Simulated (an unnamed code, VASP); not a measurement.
**Two plane-wave programs on Ca**

```
Ca
1.0
     0.00000    2.78441    2.78441
     2.78441    0.00000    2.78441
     2.78441    2.78441    0.00000
Ca
1
Direct
  0.00000 0.00000 0.00000
```

Alike in both runs: functional r2SCAN; k mesh 14 × 14 × 14; occupations gaussian, width 0.1 eV; no spin polarisation.

The unnamed code relaxed the structure, and its values are those at the end. VASP's run is a single point on that final structure, the one shown.

```csv
,VASP,unnamed code
version,VASP 6.6.1,unnamed code
potentials or method,"VASP PAW PBE potentials, release 64 (Ca_sv)","scalar-relativistic, plane waves, PAW"
plane-wave cutoff (eV),520,500
valence electrons in the cell,10,10
```

```csv
,VASP,unnamed code,unnamed code less VASP
gap on the k mesh at the Fermi level (eV),none,none,-
pressure (GPa),0.0,0.0,-0.05
```

VASP's potentials were made for PBE, not for r2SCAN. A gap of «none» marks a metal or a gap that the smearing closes.

Run times:

|  | unnamed code | VASP |
| --- | --- | --- |
| wall time | 21 s | not given |
| run on | 1 thread | 1 core |
| processor | not recorded | Intel Xeon 6975P-C (Granite Rapids) |
| launch command | `dft run input.yaml --threads 1 --pin off --max-ram 3072MiB --backend cpu --events-out ev --progress --plain --runs-dir out` | `mpirun -np 1 vasp_std > vasp.out` |

Each run was timed once on a host shared with other jobs, which can slow it. The unnamed code's time covers its whole relaxation, of 4 steps. The unnamed code was a development build.
